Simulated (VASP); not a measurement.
# BaZrO3 (Pm-3m) in VASP: single point with LDA

Aim: the single point of BaZrO3 with LDA.

All numbers are computed with VASP 6.6.1; they aren't measurements. Logs are shortened: lines on timing, memory, paths and dates and some standing lists are left out, and cuts for length are marked.

### Step 1. The cell of the first run

The structure is cubic, space group Pm-3m (No. 221). Conventional cell: a = 4.147 Å, b = 4.147 Å, c = 4.147 Å, α = 90.00°, β = 90.00°, γ = 90.00°. Ba (site symmetry m-3m) has 12 O at 2.93 Å and 8 Zr at 3.59 Å within 3.9 Å. Within 2.7 Å of Zr (site symmetry m-3m) lie 6 O at 2.07 Å. Within 2.7 Å of O (site symmetry 4/mmm) lie 2 Zr at 2.07 Å.

### Step 2. Single point, LDA

Contents of INCAR:

```
SYSTEM = BaZrO3
PREC     = Accurate       ! precision mode
ENCUT    = 1340           ! plane-wave cutoff, eV
EDIFF    = 1E-6           ! SCF threshold, eV
ISMEAR   = 0              ! smearing method
SIGMA    = 0.01           ! smearing width, eV
LREAL    = .False.        ! projectors in reciprocal space
LASPH    = .True.         ! aspherical terms in the spheres
NELM     = 120            ! most SCF steps
ALGO     = Normal         ! electronic algorithm
ISIF     = 2              ! what is computed and relaxed
LWAVE    = .False.        ! write WAVECAR
LCHARG   = .False.        ! write CHGCAR
GGA      = CA             ! functional
NBANDS   = 28             ! bands
GGA_COMPAT= .False.
```

Contents of KPOINTS:

```
Automatic mesh
0
Gamma
  6 6 6
  0.5 0.5 0.5
```

Contents of POSCAR:

```
BaZrO3
1.0
    4.1473626851      0.0000000000      0.0000000000
    0.0000000000      4.1473626851      0.0000000000
    0.0000000000      0.0000000000      4.1473626851
Ba Zr O
1 1 3
Direct
    0.0000000000      0.0000000000      0.0000000000
    0.5000000000      0.5000000000      0.5000000000
    0.0000000000      0.5000000000      0.5000000000
    0.5000000000      0.0000000000      0.5000000000
    0.5000000000      0.5000000000      0.0000000000
```

Potentials or basis: VASP PAW LDA potentials, release 64 (Ba_sv, Zr_sv, O_h).

Started as:

```
$ cat potpaw_LDA.64/Ba_sv/POTCAR potpaw_LDA.64/Zr_sv/POTCAR potpaw_LDA.64/O_h/POTCAR > POTCAR
$ mpirun -np 1 vasp_std > vasp.out
```

OUTCAR:

```text
SYSTEM = BaZrO3
   PREC = Accurate
   ENCUT = 1340
   EDIFF = 1E-6
   ISMEAR = 0
   LREAL = .False.
   LASPH = .True.
   NELM = 120
   ISIF = 2
   GGA = CA

 ion  position               nearest neighbor table
   1  0.000  0.000  0.000-   3 2.93   4 2.93   5 2.93   3 2.93   4 2.93   3 2.93   5 2.93   3 2.93
                             4 2.93   5 2.93   4 2.93   5 2.93   2 3.59   2 3.59   2 3.59   2 3.59
   2  0.500  0.500  0.500-   3 2.07   4 2.07   5 2.07   5 2.07   4 2.07   3 2.07   1 3.59   1 3.59
                             1 3.59   1 3.59   1 3.59   1 3.59   1 3.59   1 3.59
   3  0.000  0.500  0.500-   2 2.07   2 2.07   1 2.93   1 2.93   1 2.93   1 2.93
   4  0.500  0.000  0.500-   2 2.07   2 2.07   1 2.93   1 2.93   1 2.93   1 2.93
   5  0.500  0.500  0.000-   2 2.07   2 2.07   1 2.93   1 2.93   1 2.93   1 2.93

  LATTYP: Found a simple cubic cell.
 ALAT       =     4.1473626851

  Lattice vectors:

 A1 = (   4.1473626851,   0.0000000000,   0.0000000000)
 A2 = (   0.0000000000,   4.1473626851,   0.0000000000)
 A3 = (   0.0000000000,   0.0000000000,   4.1473626851)

Analysis of symmetry for initial positions (statically):
=====================================================================
 Subroutine PRICEL returns:
 Original cell was already a primitive cell.

 Routine SETGRP: Setting up the symmetry group for a
 simple cubic supercell.

 Subroutine GETGRP returns: Found 48 space group operations
 (whereof 48 operations were pure point group operations)
 out of a pool of 48 trial point group operations.

The static configuration has the point symmetry O_h .

Analysis of symmetry for dynamics (positions and initial velocities):
=====================================================================
 Subroutine PRICEL returns:
 Original cell was already a primitive cell.

 Routine SETGRP: Setting up the symmetry group for a
 simple cubic supercell.

 Subroutine GETGRP returns: Found 48 space group operations
 (whereof 48 operations were pure point group operations)
 out of a pool of 48 trial point group operations.

The dynamic configuration has the point symmetry O_h .

 Subroutine INISYM returns: Found 48 space group operations
 (whereof 48 operations are pure point group operations),
 and found     1 'primitive' translations

----------------------------------------------------------------------------------------

                                     Primitive cell

  volume of cell :      71.3372

  direct lattice vectors                    reciprocal lattice vectors
     4.147362685  0.000000000  0.000000000     0.241117085  0.000000000  0.000000000
     0.000000000  4.147362685  0.000000000     0.000000000  0.241117085  0.000000000
     0.000000000  0.000000000  4.147362685     0.000000000  0.000000000  0.241117085

  length of vectors
     4.147362685  4.147362685  4.147362685     0.241117085  0.241117085  0.241117085

  position of ions in fractional coordinates (direct lattice)
     0.000000000  0.000000000  0.000000000
     0.500000000  0.500000000  0.500000000
     0.000000000  0.500000000  0.500000000
     0.500000000  0.000000000  0.500000000
     0.500000000  0.500000000  0.000000000

  ion indices of the primitive-cell ions
   primitive index   ion index
                 1           1
                 2           2
                 3           3
                 4           4
                 5           5

----------------------------------------------------------------------------------------

 KPOINTS: Automatic mesh

Automatic generation of k-mesh.
 Grid dimensions read from file:
 generate k-points for:    6    6    6

 Generating k-lattice:

  Cartesian coordinates                     Fractional coordinates (reciprocal lattice)
     0.040186181  0.000000000  0.000000000     0.166666667  0.000000000  0.000000000
     0.000000000  0.040186181  0.000000000     0.000000000  0.166666667  0.000000000
     0.000000000  0.000000000  0.040186181     0.000000000  0.000000000  0.166666667

  Length of vectors
     0.040186181  0.040186181  0.040186181

  Shift w.r.t. Gamma in fractional coordinates (k-lattice)
     0.500000000  0.500000000  0.500000000

 Subroutine IBZKPT returns following result:
 ===========================================

 Found     10 irreducible k-points:

 Following reciprocal coordinates:
            Coordinates               Weight
  0.083333  0.083333  0.083333      8.000000
  0.250000  0.083333  0.083333     24.000000
  0.416667  0.083333  0.083333     24.000000
  0.250000  0.250000  0.083333     24.000000
  0.416667  0.250000  0.083333     48.000000
  0.416667  0.416667  0.083333     24.000000
  0.250000  0.250000  0.250000      8.000000
  0.416667  0.250000  0.250000     24.000000
  0.416667  0.416667  0.250000     24.000000
  0.416667  0.416667  0.416667      8.000000
   k-points           NKPTS =     10   k-points in BZ     NKDIM =     10   number of bands    NBANDS=     28
   number of dos      NEDOS =    301   number of ions     NIONS =      5
   total plane-waves  NPLWV = 125000
   dimension x,y,z NGX =    50 NGY =   50 NGZ =   50
   dimension x,y,z NGXF=   100 NGYF=  100 NGZF=  100
   ions per type =               1   1   3
   NGX,Y,Z   is equivalent  to a cutoff of  20.04, 20.04, 20.04 a.u.
   NGXF,Y,Z  is equivalent  to a cutoff of  40.08, 40.08, 40.08 a.u.
 SYSTEM =  BaZrO3
   PREC   = accura    normal or accurate (medium, high low for compatibility)
   ISTART =      0    job   : 0-new  1-cont  2-samecut
   ICHARG =      2    charge: 1-file 2-atom 10-const
   ISPIN  =      1    spin polarized calculation?
   LNONCOLLINEAR =      F non collinear calculations
   LSORBIT =      F    spin-orbit coupling
   LASPH  =      T    aspherical Exc in radial PAW
   ENCUT  = 1340.0 eV  98.49 Ry    9.92 a.u.  12.38 12.38 12.38*2*pi/ulx,y,z
   NELM   =    120;   NELMIN=  2; NELMDL= -5     # of ELM steps
   EDIFF  = 0.1E-05   stopping-criterion for ELM
   LREAL  =      F    real-space projection
   EDIFFG = 0.1E-04   stopping-criterion for IOM
   NSW    =      0    number of steps for IOM
   IBRION =     -1    ionic relax: 0-MD 1-quasi-New 2-CG
   NFREE  =      0    steps in history (QN), initial steepest desc. (CG)
   ISIF   =      2    stress and relaxation
   ISYM   =      2    0-nonsym 1-usesym 2-fastsym
   POTIM  = 0.5000    time-step for ionic-motion
   TEBEG  =    0.0;   TEEND  =   0.0 temperature during run
   PSTRESS=    0.0 pullay stress
   NELECT =      40.0000    total number of electrons
   NUPDOWN=      -1.0000    fix difference up-down
   EMIN   =  10.00;   EMAX   =-10.00  energy-range for DOS
   EFERMI =   0.00;   METHOD = LEGACY
   ISMEAR =     0;   SIGMA  =   0.01  broadening in eV -4-tet -1-fermi 0-gaus
   EFERMI_NEDOS =   21; number of points for ismear=-14 and -15
   IALGO  =     38    algorithm
   IMIX   =      4    mixing-type and parameters
     AMIX     =   0.40;   BMIX     =  1.00
     AMIX_MAG =   1.60;   BMIX_MAG =  1.00
  volume/ion in A,a.u.               =      14.27        96.28
  Fermi-wavevector in a.u.,A,eV,Ry     =   1.349966  2.551066 24.795367  1.822408
  Thomas-Fermi vector in A             =   2.477509
   LORBIT       =      0    0 simple, 1 ext, 2 COOP (PROOUT), +10 PAW based schemes
   GGA     = CA    functional components
   LHFCALC =     F    Hartree Fock is set to
   AEXX    =    0.0000 exact exchange contribution
   IVDW    =     0    specifies the selected vdW correction
   LEPSILON=     F    determine dielectric tensor
   LRPA    =     F    only Hartree local field effects (RPA)
 non-spin polarized calculation
 Gauss-broadening in eV      SIGMA  =   0.01
  energy-cutoff  :     1340.00
  volume of cell :       71.34
 maximum number of plane-waves:      7986
 NGX is ok and might be reduce to    50
   NGX = 25   NGY = 25   NGZ = 25

 number of electron      39.9999996 magnetization

 Free energy of the ion-electron system (eV)
  ---------------------------------------------------
  ext. energy  EPLUGINS =         0.00000000
  ---------------------------------------------------
  free energy    TOTEN  =       -45.76510216 eV

  energy without entropy =      -45.76510216  energy(sigma->0) =      -45.76510216

 E-fermi :   4.0146     XC(G=0): -11.3986

 val. band max:        3.9472140402   @ k =   0.4167   0.4167   0.4167
 cond. band min:       7.5045541258   @ k =   0.0833   0.0833   0.0833
 fundamental gap:      3.5573400856
 Fermi energy:         4.0146393632

 k-point     1 :       0.0833    0.0833    0.0833
  band No.  band energies     occupation
      1     -42.4354      2.00000
      2     -21.0613      2.00000
      3     -20.8402      2.00000
      4     -20.8402      2.00000
      5     -20.7762      2.00000
      6     -12.0400      2.00000
[... 20 lines left out ...]
     27      12.2282      0.00000
     28      12.2609      0.00000

 k-point     2 :       0.2500    0.0833    0.0833
  band No.  band energies     occupation
      1     -42.4336      2.00000
      2     -21.1573      2.00000
      3     -20.8612      2.00000
      4     -20.8363      2.00000
      5     -20.7513      2.00000
      6     -12.0875      2.00000
[... 20 lines left out ...]
     27      12.2069      0.00000
     28      12.2243      0.00000

 k-point     3 :       0.4167    0.0833    0.0833
  band No.  band energies     occupation
      1     -42.4318      2.00000
      2     -21.2670      2.00000
      3     -20.8382      2.00000
      4     -20.8324      2.00000
      5     -20.7499      2.00000
      6     -12.1995      2.00000
[... 20 lines left out ...]
     27      12.1888      0.00000
     28      12.4016      0.00000

 k-point     4 :       0.2500    0.2500    0.0833
  band No.  band energies     occupation
      1     -42.4318      2.00000
      2     -21.1453      2.00000
      3     -20.9646      2.00000
      4     -20.8398      2.00000
      5     -20.7534      2.00000
      6     -11.9750      2.00000
[... 144 lines left out ...]
     27      11.8366      0.00000
     28      12.8381      0.00000

 k-point     9 :       0.4167    0.4167    0.2500
  band No.  band energies     occupation
      1     -42.4266      2.00000
      2     -21.0998      2.00000
      3     -21.0779      2.00000
      4     -20.9542      2.00000
      5     -20.8591      2.00000
      6     -11.3847      2.00000
[... 20 lines left out ...]
     27      12.2354      0.00000
     28      13.2555      0.00000

 k-point    10 :       0.4167    0.4167    0.4167
  band No.  band energies     occupation
      1     -42.4249      2.00000
      2     -21.0781      2.00000
      3     -21.0726      2.00000
      4     -21.0726      2.00000
      5     -20.8591      2.00000
      6     -10.8703      2.00000
[... 20 lines left out ...]
     27      13.1167      0.00000
     28      13.1167      0.00000

------------------------ aborting loop because EDIFF is reached ----------------------------------------

  FORCE on cell =-STRESS in cart. coord.  units (eV):
  Direction    XX          YY          ZZ          XY          YZ          ZX
  --------------------------------------------------------------------------------------
  -------------------------------------------------------------------------------------
  Total        0.5934273      0.5934273      0.5934273     -0.0000000      0.0000000     -0.0000000
  in kB       13.3279098     13.3279098     13.3279098     -0.0000000      0.0000000     -0.0000000
  external PRESSURE =      13.3279098 kB  Pullay stress =       0.0000000 kB

 VOLUME and BASIS-vectors are now :
 -----------------------------------------------------------------------------
  energy-cutoff  :     1340.00
  volume of cell :       71.34
      direct lattice vectors                 reciprocal lattice vectors
     4.147362685  0.000000000  0.000000000     0.241117085  0.000000000  0.000000000
     0.000000000  4.147362685  0.000000000     0.000000000  0.241117085  0.000000000
     0.000000000  0.000000000  4.147362685     0.000000000  0.000000000  0.241117085

 POSITION                                       TOTAL-FORCE (eV/Angst)
 -----------------------------------------------------------------------------------
      0.00000      0.00000      0.00000         0.000000      0.000000      0.000000
      2.07368      2.07368      2.07368         0.000000      0.000000      0.000000
      0.00000      2.07368      2.07368         0.000000      0.000000      0.000000
      2.07368      0.00000      2.07368         0.000000      0.000000      0.000000
      2.07368      2.07368      0.00000         0.000000      0.000000      0.000000
 -----------------------------------------------------------------------------------
    total drift:                                0.000000     -0.000000      0.000000

  FREE ENERGIE OF THE ION-ELECTRON SYSTEM (eV)
  ---------------------------------------------------
  free  energy   TOTEN  =       -45.7651021622 eV

  energy  without entropy=      -45.7651021622  energy(sigma->0) =      -45.76510216
```

It took 89 s on 1 thread of Intel Xeon Platinum 8259CL at 2.50GHz (Skylake/Cascade Lake), shared host; peak memory 0.35 GiB.

What came out:

| Quantity | Value |
| --- | --- |
| Free energy | -45.7651 eV |
| Pressure | 1.3 GPa |
| Band gap on the k mesh | 3.56 eV (least direct gap 3.86 eV) |

Levels at points of the mesh, in eV from the valence-band top:
```tsv
k point	band 17	band 18	band 19	band 20	band 21	band 22	band 23	band 24
(0.08, 0.08, 0.08)	-0.91	-0.44	-0.31	-0.31	3.56	3.57	3.57	5.02
```

Caveat: spin-orbit coupling is left out, which moves the levels of the heavy elements; a shifted mesh leaves out Γ, where band edges can lie.
